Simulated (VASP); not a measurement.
# TiC (Cmcm) in VASP: notebook

TiC is run at these levels: PBEsol; tasks: single point.

All numbers are computed with VASP 6.6.1; they aren't measurements. Logs are shortened: lines on timing, memory, paths and dates and some standing lists are left out, and cuts for length are marked.

### 1 The cell of the first run

Symmetry: Cmcm, No. 63, orthorhombic system. Conventional cell: a = 4.293 Å, b = 4.293 Å, c = 4.293 Å, α = 90.00°, β = 90.00°, γ = 90.00°. Within 2.5 Å of Ti (site symmetry m2m) lie 6 C at 1.92 to 2.37 Å. C (site symmetry m2m) has 6 Ti at 1.92 to 2.37 Å within 2.5 Å.

### 2 Single point, PBEsol (atoms displaced along a vibrational mode)

INCAR

```
SYSTEM = TiC
PREC = Accurate ; ENCUT = 520
EDIFF = 1E-7 ; ISMEAR = 0
SIGMA = 0.15 ; LREAL = .False.
LASPH = .True. ; NELM = 80
ALGO = Fast ; ISIF = 2
LWAVE = .False. ; LCHARG = .True.
GGA = PS ; LELF = .True.
LVHAR = .True. ; NBANDS = 24
```

KPOINTS

```
regular mesh
0
Gamma
  20 20 14
  0 0 0
```

POSCAR

```
TiC
1.0
    0.0000000000     -2.1466854843     -2.1466854843
    0.0000000000      2.1466854843     -2.1466854843
    4.2933709686      0.0000000000      0.0000000000
Ti C
2 2
Direct
    0.4301248361      0.5698751639      0.5000000000
    0.0698751639     -0.0698751639      0.0000000000
    0.5170893684      0.4829106316      0.0000000000
   -0.0170893684      0.0170893684      0.5000000000
```

Potentials or basis: VASP PAW PBE potentials, release 64 (Ti_sv, C).

Started as:

```sh
cat potpaw_PBE.64/Ti_sv/POTCAR potpaw_PBE.64/C/POTCAR > POTCAR
mpirun -np 1 vasp_std > vasp.out
```

OUTCAR:

```text
SYSTEM = TiC
   PREC = Accurate
   ENCUT = 520
   EDIFF = 1E-7
   ISMEAR = 0
   LREAL = .False.
   LASPH = .True.
   NELM = 80
   ISIF = 2
   GGA = PS

 ion  position               nearest neighbor table
   1  0.430  0.570  0.500-   4 1.92   4 2.16   4 2.16   3 2.18   3 2.18   4 2.37   2 2.65   2 2.65

   2  0.070  0.930  0.000-   3 1.92   3 2.16   3 2.16   4 2.18   4 2.18   3 2.37   1 2.65   1 2.65

   3  0.517  0.483  0.000-   2 1.92   2 2.16   2 2.16   1 2.18   1 2.18   2 2.37
   4  0.983  0.017  0.500-   1 1.92   1 2.16   1 2.16   2 2.18   2 2.18   1 2.37

  LATTYP: Found a simple tetragonal cell.
 ALAT       =     3.0358717260
 C/A-ratio  =     1.4142135624

  Lattice vectors:

 A1 = (   0.0000000000,  -2.1466854843,  -2.1466854843)
 A2 = (   0.0000000000,   2.1466854843,  -2.1466854843)
 A3 = (   4.2933709686,   0.0000000000,   0.0000000000)

Analysis of symmetry for initial positions (statically):
=====================================================================
 Subroutine PRICEL returns:
 Original cell was already a primitive cell.

 Routine SETGRP: Setting up the symmetry group for a
 simple tetragonal supercell.

 Subroutine GETGRP returns: Found  8 space group operations
 (whereof  4 operations were pure point group operations)
 out of a pool of 16 trial point group operations.

The static configuration has the point symmetry C_2v.
 The point group associated with its full space group is D_2h.

Analysis of symmetry for dynamics (positions and initial velocities):
=====================================================================
 Subroutine PRICEL returns:
 Original cell was already a primitive cell.

 Routine SETGRP: Setting up the symmetry group for a
 simple tetragonal supercell.

 Subroutine GETGRP returns: Found  8 space group operations
 (whereof  4 operations were pure point group operations)
 out of a pool of 16 trial point group operations.

The dynamic configuration has the point symmetry C_2v.
 The point group associated with its full space group is D_2h.

 Subroutine INISYM returns: Found  8 space group operations
 (whereof  4 operations are pure point group operations),
 and found     1 'primitive' translations

----------------------------------------------------------------------------------------

                                     Primitive cell

  volume of cell :      39.5699

  direct lattice vectors                    reciprocal lattice vectors
     0.000000000 -2.146685484 -2.146685484     0.000000000 -0.232917213 -0.232917213
     0.000000000  2.146685484 -2.146685484     0.000000000  0.232917213 -0.232917213
     4.293370969  0.000000000  0.000000000     0.232917213  0.000000000  0.000000000

  length of vectors
     3.035871726  3.035871726  4.293370969     0.329394681  0.329394681  0.232917213

  position of ions in fractional coordinates (direct lattice)
     0.430124836  0.569875164  0.500000000
     0.069875164  0.930124836  0.000000000
     0.517089368  0.482910632  0.000000000
     0.982910632  0.017089368  0.500000000

  ion indices of the primitive-cell ions
   primitive index   ion index
                 1           1
                 2           2
                 3           3
                 4           4

----------------------------------------------------------------------------------------

 KPOINTS: regular mesh

Automatic generation of k-mesh.
 Grid dimensions read from file:
 generate k-points for:   20   20   14

 Generating k-lattice:

  Cartesian coordinates                     Fractional coordinates (reciprocal lattice)
     0.000000000 -0.011645861 -0.011645861     0.050000000  0.000000000  0.000000000
     0.000000000  0.011645861 -0.011645861     0.000000000  0.050000000  0.000000000
     0.016636944  0.000000000  0.000000000     0.000000000  0.000000000  0.071428571

  Length of vectors
     0.016469734  0.016469734  0.016636944

  Shift w.r.t. Gamma in fractional coordinates (k-lattice)
     0.000000000  0.000000000  0.000000000

 Subroutine IBZKPT returns following result:
 ===========================================

 Found    888 irreducible k-points:

 Following reciprocal coordinates:
            Coordinates               Weight
  0.000000  0.000000  0.000000      1.000000
  0.050000  0.000000  0.000000      4.000000
  0.100000  0.000000  0.000000      4.000000
  0.150000  0.000000  0.000000      4.000000
  0.200000  0.000000  0.000000      4.000000
  0.250000  0.000000  0.000000      4.000000
[... 16 lines left out ...]
 -0.050000  0.300000  0.000000      4.000000
  0.350000  0.050000  0.000000      4.000000
 [... further k-points ...]
   k-points           NKPTS =    888   k-points in BZ     NKDIM =    888   number of bands    NBANDS=     24
   number of dos      NEDOS =    301   number of ions     NIONS =      4
   total plane-waves  NPLWV =  18432
   dimension x,y,z NGX =    24 NGY =   24 NGZ =   32
   dimension x,y,z NGXF=    48 NGYF=   48 NGZF=   64
   ions per type =               2   2
   NGX,Y,Z   is equivalent  to a cutoff of  13.14, 13.14, 12.39 a.u.
   NGXF,Y,Z  is equivalent  to a cutoff of  26.29, 26.29, 24.78 a.u.
 SYSTEM =  TiC
   PREC   = accura    normal or accurate (medium, high low for compatibility)
   ISTART =      0    job   : 0-new  1-cont  2-samecut
   ICHARG =      2    charge: 1-file 2-atom 10-const
   ISPIN  =      1    spin polarized calculation?
   LNONCOLLINEAR =      F non collinear calculations
   LSORBIT =      F    spin-orbit coupling
   LASPH  =      T    aspherical Exc in radial PAW
   ENCUT  =  520.0 eV  38.22 Ry    6.18 a.u.   5.64  5.64  7.98*2*pi/ulx,y,z
   NELM   =     80;   NELMIN=  2; NELMDL= -5     # of ELM steps
   EDIFF  = 0.1E-06   stopping-criterion for ELM
   LREAL  =      F    real-space projection
   EDIFFG = 0.1E-05   stopping-criterion for IOM
   NSW    =      0    number of steps for IOM
   IBRION =     -1    ionic relax: 0-MD 1-quasi-New 2-CG
   NFREE  =      0    steps in history (QN), initial steepest desc. (CG)
   ISIF   =      2    stress and relaxation
   ISYM   =      2    0-nonsym 1-usesym 2-fastsym
   POTIM  = 0.5000    time-step for ionic-motion
   TEBEG  =    0.0;   TEEND  =   0.0 temperature during run
   PSTRESS=    0.0 pullay stress
   NELECT =      32.0000    total number of electrons
   NUPDOWN=      -1.0000    fix difference up-down
   EMIN   =  10.00;   EMAX   =-10.00  energy-range for DOS
   EFERMI =   0.00;   METHOD = LEGACY
   ISMEAR =     0;   SIGMA  =   0.15  broadening in eV -4-tet -1-fermi 0-gaus
   EFERMI_NEDOS =   21; number of points for ismear=-14 and -15
   IALGO  =     68    algorithm
   IMIX   =      4    mixing-type and parameters
     AMIX     =   0.40;   BMIX     =  1.00
     AMIX_MAG =   1.60;   BMIX_MAG =  1.00
  volume/ion in A,a.u.               =       9.89        66.76
  Fermi-wavevector in a.u.,A,eV,Ry     =   1.525234  2.882274 31.651750  2.326338
  Thomas-Fermi vector in A             =   2.633432
   LORBIT       =      0    0 simple, 1 ext, 2 COOP (PROOUT), +10 PAW based schemes
   GGA     = PS    functional components
   LHFCALC =     F    Hartree Fock is set to
   AEXX    =    0.0000 exact exchange contribution
   IVDW    =     0    specifies the selected vdW correction
   LEPSILON=     F    determine dielectric tensor
   LRPA    =     F    only Hartree local field effects (RPA)
 non-spin polarized calculation
 RMM-DIIS sequential band-by-band and
 Gauss-broadening in eV      SIGMA  =   0.15
  energy-cutoff  :      520.00
  volume of cell :       39.57
 maximum number of plane-waves:      1088
   NGX = 11   NGY = 11   NGZ = 15

 number of electron      32.0000000 magnetization

 Free energy of the ion-electron system (eV)
  ---------------------------------------------------
  ext. energy  EPLUGINS =         0.00000000
  ---------------------------------------------------
  free energy    TOTEN  =       -38.14857552 eV

  energy without entropy =      -38.14057653  energy(sigma->0) =      -38.14457603

 E-fermi :   9.5472     XC(G=0): -12.9638

 val. band max:        9.5448509970   @ k =  -0.4000   0.4500   0.0714
 cond. band min:       9.5528200127   @ k =  -0.2500   0.3500   0.0000
 fundamental gap:      0.0079690157
 Fermi energy:         9.5471720997

 k-point     1 :       0.0000    0.0000    0.0000
  band No.  band energies     occupation
      1     -46.6293      2.00000
      2     -46.4488      2.00000
      3     -23.3839      2.00000
      4     -22.9403      2.00000
      5     -22.8350      2.00000
      6     -22.7482      2.00000
[... 16 lines left out ...]
     23      12.4066      0.00000
     24      13.8235      0.00000

 k-point     2 :       0.0500    0.0000    0.0000
  band No.  band energies     occupation
      1     -46.6280      2.00000
      2     -46.4486      2.00000
      3     -23.3808      2.00000
      4     -22.9432      2.00000
      5     -22.8391      2.00000
      6     -22.7517      2.00000
[... 16 lines left out ...]
     23      12.8222      0.00000
     24      14.0043      0.00000

 k-point     3 :       0.1000    0.0000    0.0000
  band No.  band energies     occupation
      1     -46.6243      2.00000
      2     -46.4483      2.00000
      3     -23.3714      2.00000
      4     -22.9530      2.00000
      5     -22.8503      2.00000
      6     -22.7653      2.00000
[... 16 lines left out ...]
     23      13.5403      0.00000
     24      14.4049      0.00000

 k-point     4 :       0.1500    0.0000    0.0000
  band No.  band energies     occupation
      1     -46.6185      2.00000
      2     -46.4478      2.00000
      3     -23.3566      2.00000
      4     -22.9724      2.00000
      5     -22.8684      2.00000
      6     -22.7875      2.00000
[... 16 lines left out ...]
     23      14.3103      0.00000
     24      14.8707      0.00000

 k-point     5 :       0.2000    0.0000    0.0000
  band No.  band energies     occupation
      1     -46.6110      2.00000
      2     -46.4472      2.00000
      3     -23.3372      2.00000
      4     -23.0016      2.00000
      5     -22.8985      2.00000
      6     -22.8059      2.00000
[... 16 lines left out ...]
     23      15.0835      0.00000
     24      15.4233      0.00000

 k-point     6 :       0.2500    0.0000    0.0000
  band No.  band energies     occupation
      1     -46.6026      2.00000
      2     -46.4468      2.00000
      3     -23.3149      2.00000
      4     -23.0369      2.00000
      5     -22.9425      2.00000
      6     -22.8127      2.00000
[... 16 lines left out ...]
     23      15.4022      0.00000
     24      15.8423      0.00000
[... 379 lines left out ...]
 k-point    21 :      -0.0500    0.2500    0.0000
  band No.  band energies     occupation
      1     -46.6013      2.00000
      2     -46.4467      2.00000
      3     -23.3114      2.00000
      4     -23.0331      2.00000
      5     -22.9490      2.00000
      6     -22.8144      2.00000
[... 16 lines left out ...]
     23      15.4576      0.00000
     24      15.6106      0.00000

 k-point    22 :       0.3000    0.0500    0.0000
  band No.  band energies     occupation
      1     -46.5929      2.00000
      2     -46.4463      2.00000
      3     -23.2895      2.00000
      4     -23.0766      2.00000
      5     -22.9904      2.00000
      6     -22.8193      2.00000
[... 16 lines left out ...]
     23      15.4627      0.00000
     24      16.4729      0.00000

 k-point    23 :      -0.0500    0.3000    0.0000
  band No.  band energies     occupation
      1     -46.5926      2.00000
      2     -46.4465      2.00000
      3     -23.2880      2.00000
      4     -23.0697      2.00000
      5     -22.9972      2.00000
      6     -22.8153      2.00000
[... 16 lines left out ...]
     23      15.5526      0.00000
     24      16.2204      0.00000

 k-point    24 :       0.3500    0.0500    0.0000
  band No.  band energies     occupation
      1     -46.5848      2.00000
      2     -46.4463      2.00000
      3     -23.2673      2.00000
      4     -23.1084      2.00000
      5     -23.0388      2.00000
      6     -22.8146      2.00000
[... 16 lines left out ...]
     23      15.5633      0.00000
     24      15.6658      0.00000

 [... further k-points ...]

------------------------ aborting loop because EDIFF is reached ----------------------------------------

  FORCE on cell =-STRESS in cart. coord.  units (eV):
  Direction    XX          YY          ZZ          XY          YZ          ZX
  --------------------------------------------------------------------------------------
  -------------------------------------------------------------------------------------
  Total        5.0702393      5.2288046     -1.1542683      0.0000000      0.0000000      0.0000000
  in kB      205.2928348    211.7131083    -46.7360614      0.0000000      0.0000000      0.0000000
  external PRESSURE =     123.4232939 kB  Pullay stress =       0.0000000 kB

 VOLUME and BASIS-vectors are now :
 -----------------------------------------------------------------------------
  energy-cutoff  :      520.00
  volume of cell :       39.57
      direct lattice vectors                 reciprocal lattice vectors
     0.000000000 -2.146685484 -2.146685484     0.000000000 -0.232917213 -0.232917213
     0.000000000  2.146685484 -2.146685484     0.000000000  0.232917213 -0.232917213
     4.293370969  0.000000000  0.000000000     0.232917213  0.000000000  0.000000000

 POSITION                                       TOTAL-FORCE (eV/Angst)
 -----------------------------------------------------------------------------------
      2.14669      0.30000     -2.14669         0.000000     -5.172497      0.000000
      0.00000      1.84669     -2.14669         0.000000      5.172497      0.000000
      0.00000     -0.07337     -2.14669         0.000000     -0.868498      0.000000
      2.14669     -2.07331     -2.14669         0.000000      0.868498      0.000000
 -----------------------------------------------------------------------------------
    total drift:                               -0.000000     -0.000000     -0.000000

  FREE ENERGIE OF THE ION-ELECTRON SYSTEM (eV)
  ---------------------------------------------------
  free  energy   TOTEN  =       -38.1485755217 eV

  energy  without entropy=      -38.1405765346  energy(sigma->0) =      -38.14457603
```

Run time: 60 min. Hardware: 1 thread of Oxide Virtual Turin-like, shared host; peak memory 0.7 GiB.

What came out:

```
Free energy            : -38.1486 eV
Pressure               : 12.3 GPa
Largest force          : 5.172 eV/Å
Band gap on the k mesh : zero (bands 16 and 17 overlap by 0.97 eV)
```

Forces on the atoms (eV/Å):
```
Ti   0.000 -5.172  0.000
Ti   0.000  5.172  0.000
C    0.000 -0.868  0.000
C    0.000  0.868  0.000
```

Levels at points of the mesh, in eV from the Fermi level:
```tsv
k point	band 12	band 13	band 14	band 15	band 16	band 17	band 18	band 19	band 20	band 21
(0.00, 0.00, 0.00)	-1.87	-1.72	-0.59	0.29	0.51	0.68	1.27	2.03	2.08	2.84
(0.50, 0.00, 0.00)	-4.14	-3.74	-2.53	-1.89	-1.73	1.16	2.25	2.93	3.19	3.95
(0.50, 0.50, 0.00)	-3.17	-1.73	-1.42	-1.38	-0.26	0.06	0.11	2.88	3.56	3.72
(0.00, 0.00, 0.50)	-3.43	-2.11	-2.11	-0.45	-0.45	1.64	1.64	2.72	2.72	3.58
(0.50, 0.00, 0.50)	-5.83	-2.89	-2.89	-2.61	-2.61	2.56	2.56	3.23	3.23	4.15
(0.50, 0.50, 0.50)	-3.14	-2.97	-2.97	-2.56	-2.56	2.85	2.85	3.09	3.09	3.73
```

Caveat: the cell differs from its parent crystal (atoms displaced along a vibrational mode); the stress differs along the axes, from -5 to 21 GPa; the PAW data sets were made with another functional, which shifts forces and pressure a little.

[end of part 1 of 2]
